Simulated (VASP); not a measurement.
# BP (F-43m) in VASP: further runs, part 2 of 2

VASP 6.6.1. The steps go on from the part before.

## Step 4: Single point, r2SCAN (10.97 Å³/atom)

This run uses another cell than the first one, of 10.97 Å³/atom.

POSCAR reads:

```
BP
1.0
    0.0000000000      2.2219626534      2.2219626534
    2.2219626534      0.0000000000      2.2219626534
    2.2219626534      2.2219626534      0.0000000000
B P
1 1
Direct
    0.0000000000      0.0000000000      0.0000000000
    0.2500000000      0.2500000000      0.2500000000
```

INCAR.step1 reads:

```
PREC = Accurate
ENCUT = 550
ISMEAR = 0
SIGMA = 0.02
LREAL = F
LASPH = T
NELM = 120
NBANDS = 11
GGA = PE
ALGO = Normal
EDIFF = 1E-5
LWAVE = T
LCHARG = F
GGA_COMPAT = F
```

INCAR.step2 reads:

```
PREC = Accurate
ENCUT = 550
EDIFF = 1E-6
ISMEAR = 0
SIGMA = 0.02
LREAL = F
LASPH = T
NELM = 120
ALGO = Normal
ISIF = 2
LWAVE = F
LCHARG = F
METAGGA = R2SCAN
LMIXTAU = T
NBANDS = 11
ISTART = 1
GGA_COMPAT = F
```

KPOINTS reads:

```
regular mesh
0
Gamma
  10 10 10
```

Potentials or basis: VASP PAW PBE potentials, release 64 (B, P).

The run is started by

```
cat potpaw_PBE.64/B/POTCAR potpaw_PBE.64/P/POTCAR > POTCAR
cp INCAR.step1 INCAR
mpirun -np 1 vasp_std > vasp.out
cp INCAR.step2 INCAR
mpirun -np 1 vasp_std > vasp.out
```

OUTCAR:

```text
PREC = Accurate
   ENCUT = 550
   EDIFF = 1E-6
   ISMEAR = 0
   LREAL = F
   LASPH = T
   NELM = 120
   ISIF = 2
   METAGGA = R2SCAN
   ISTART = 1

 ion  position               nearest neighbor table
   1  0.000  0.000  0.000-   2 1.92   2 1.92   2 1.92   2 1.92
   2  0.250  0.250  0.250-   1 1.92   1 1.92   1 1.92   1 1.92

  LATTYP: Found a face centered cubic cell.
 ALAT       =     4.4439253068

  Lattice vectors:

 A1 = (   0.0000000000,   2.2219626534,   2.2219626534)
 A2 = (   2.2219626534,   0.0000000000,   2.2219626534)
 A3 = (   2.2219626534,   2.2219626534,   0.0000000000)

Analysis of symmetry for initial positions (statically):
=====================================================================
 Subroutine PRICEL returns:
 Original cell was already a primitive cell.

 Routine SETGRP: Setting up the symmetry group for a
 face centered cubic supercell.

 Subroutine GETGRP returns: Found 24 space group operations
 (whereof 24 operations were pure point group operations)
 out of a pool of 48 trial point group operations.

The static configuration has the point symmetry T_d .

[... 162 lines left out ...]
 val. band max:        8.1531296108   @ k =   0.0000   0.0000   0.0000
 cond. band min:       9.5146142118   @ k =   0.4000   0.4000   0.0000
 fundamental gap:      1.3614846010
 Fermi energy:         8.2449311303

 k-point     1 :       0.0000    0.0000    0.0000
  band No.  band energies     occupation
      1      -8.6975      2.00000
      2       8.1531      2.00000
      3       8.1531      2.00000
      4       8.1531      2.00000
      5      11.8978      0.00000
      6      11.8978      0.00000
      7      11.8978      0.00000
      8      17.1910      0.00000
      9      20.9817      0.00000
     10      20.9817      0.00000
     11      21.0564      0.00000
[... 309 lines left out ...]
 k-point    24 :       0.4000    0.3000    0.0000
  band No.  band energies     occupation
      1      -5.4285      2.00000
      2       1.4896      2.00000
      3       3.6513      2.00000
      4       4.2347      2.00000
      5      10.1484      0.00000
      6      12.0854      0.00000
      7      18.7235      0.00000
      8      18.8074      0.00000
      9      23.9960      0.00000
     10      24.5636      0.00000
     11      27.2878      0.00000

 [... further k-points ...]
[... 5 lines left out ...]
  --------------------------------------------------------------------------------------
  -------------------------------------------------------------------------------------
  Total        1.5311241      1.5311241      1.5311241      0.0000000      0.0000000      0.0000000
  in kB      111.8100198    111.8100198    111.8100198      0.0000000      0.0000000      0.0000000
  external PRESSURE =     111.8100198 kB  Pullay stress =       0.0000000 kB

 VOLUME and BASIS-vectors are now :
 -----------------------------------------------------------------------------
  energy-cutoff  :      550.00
  volume of cell :       21.94
      direct lattice vectors                 reciprocal lattice vectors
     0.000000000  2.221962653  2.221962653    -0.225026284  0.225026284  0.225026284
     2.221962653  0.000000000  2.221962653     0.225026284 -0.225026284  0.225026284
     2.221962653  2.221962653  0.000000000     0.225026284  0.225026284 -0.225026284

 POSITION                                       TOTAL-FORCE (eV/Angst)
 -----------------------------------------------------------------------------------
      0.00000      0.00000      0.00000         0.000000      0.000000      0.000000
      1.11098      1.11098      1.11098        -0.000000     -0.000000     -0.000000
 -----------------------------------------------------------------------------------
    total drift:                                0.000000      0.000000      0.000000

  FREE ENERGIE OF THE ION-ELECTRON SYSTEM (eV)
  ---------------------------------------------------
  free  energy   TOTEN  =       -17.2670977380 eV

  energy  without entropy=      -17.2670977380  energy(sigma->0) =      -17.26709774
```

OUTCAR.step1:

```text
PREC = Accurate
   ENCUT = 550
   ISMEAR = 0
   LREAL = F
   LASPH = T
[... 556 lines left out ...]
 -----------------------------------------------------------------------------------
      0.00000      0.00000      0.00000         0.000000     -0.000000     -0.000000
      1.11098      1.11098      1.11098        -0.000000      0.000000      0.000000
 -----------------------------------------------------------------------------------
    total drift:                               -0.000000     -0.000000      0.000000

  FREE ENERGIE OF THE ION-ELECTRON SYSTEM (eV)
  ---------------------------------------------------
  free  energy   TOTEN  =       -12.8729979784 eV

  energy  without entropy=      -12.8729979784  energy(sigma->0) =      -12.87299798
```

Wall time 50 s (1 thread of Intel Xeon 8259CL, shared host); peak memory 0.14 GiB.

Results:

| Item | Value |
| --- | --- |
| Free energy | -17.2671 eV |
| Pressure | 11.2 GPa |
| Band gap on the k mesh | 1.36 eV (least direct gap 3.74 eV) |

Caveat: the cell stands under pressure; the PAW data sets were made with another functional, which shifts forces and pressure a little.

## Step 5: Single point, r2SCAN (11.32 Å³/atom)

This run uses another cell than the first one, of 11.32 Å³/atom.

POSCAR reads:

```
BP
1.0
    0.0000000000      2.2453534529      2.2453534529
    2.2453534529      0.0000000000      2.2453534529
    2.2453534529      2.2453534529      0.0000000000
B P
1 1
Direct
    0.0000000000      0.0000000000      0.0000000000
    0.2500000000      0.2500000000      0.2500000000
```

INCAR.step1 reads:

```
SYSTEM = BP
ALGO = Normal
EDIFF = 1E-5
ENCUT = 550
GGA = PE
GGA_COMPAT = .False.
ISMEAR = 0
LASPH = .True.
LCHARG = .False.
LREAL = .False.
LWAVE = .True.
NBANDS = 11
NELM = 120
PREC = Accurate
SIGMA = 0.02
```

INCAR.step2 reads:

```
SYSTEM = BP
ALGO = Normal
EDIFF = 1E-6
ENCUT = 550
GGA_COMPAT = .False.
ISIF = 2
ISMEAR = 0
ISTART = 1
LASPH = .True.
LCHARG = .False.
LMIXTAU = .True.
LREAL = .False.
LWAVE = .False.
METAGGA = R2SCAN
NBANDS = 11
NELM = 120
PREC = Accurate
SIGMA = 0.02
```

KPOINTS reads:

```
k-points
0
Gamma
  10 10 10
  0 0 0
```

The run is started by

```
cat potpaw_PBE.64/B/POTCAR potpaw_PBE.64/P/POTCAR > POTCAR
cp INCAR.step1 INCAR
mpirun -np 1 vasp_std > vasp.out
cp INCAR.step2 INCAR
mpirun -np 1 vasp_std > vasp.out
```

Run time: 55 s. Hardware: 1 thread of Intel Xeon 8259CL, shared host; peak memory 0.14 GiB.

It converged, with:

```
Free energy            : -17.3025 eV
Pressure               : 4.9 GPa
Band gap on the k mesh : 1.40 eV (least direct gap 3.69 eV)
```

Levels at points of the mesh, in eV from the valence-band top:
| k point | band 1 | band 2 | band 3 | band 4 | band 5 | band 6 | band 7 | band 8 | band 9 |
| --- | --- | --- | --- | --- | --- | --- | --- | --- | --- |
| (0.00, 0.00, 0.00) | -16.55 | 0.00 | 0.00 | 0.00 | 3.69 | 3.69 | 3.69 | 8.52 | 12.65 |
| (0.50, 0.00, 0.00) | -12.94 | -9.73 | -1.90 | -1.90 | 4.34 | 5.05 | 5.05 | 11.04 | 15.70 |
| (0.50, 0.50, 0.00) | -11.22 | -9.30 | -4.46 | -4.46 | 1.48 | 1.88 | 13.38 | 13.38 | 16.81 |

Caveat: the cell stands under pressure; the PAW data sets were made with another functional, which shifts forces and pressure a little. r2SCAN opens gaps a little over a GGA but as a rule still falls short of measured ones.

## Step 6: Summary

```csv
cell,k mesh,smearing,gap on the mesh (eV),pressure (GPa)
"a = 3.209 Å, angles 60.0°, 2 atoms",6 × 6 × 6,gaussian 0.1 eV,1.54,-0.6
"a = 3.109 Å, angles 60.0°, 2 atoms",10 × 10 × 10,gaussian 0.02 eV,1.32,18.4
"a = 3.142 Å, angles 60.0°, 2 atoms",10 × 10 × 10,gaussian 0.02 eV,1.36,11.2
"a = 3.175 Å, angles 60.0°, 2 atoms",10 × 10 × 10,gaussian 0.02 eV,1.40,4.9
```

Alike in all rows: task single point; level r2SCAN; potentials or basis VASP PAW PBE potentials, release 64 (B, P); no spin polarisation; cutoff (eV) 550.

Caveats: the PAW data sets were made with another functional, which shifts forces and pressure a little; the cell stands under pressure (at least some runs).

Absolute energies hang on the potentials; compare differences alone.
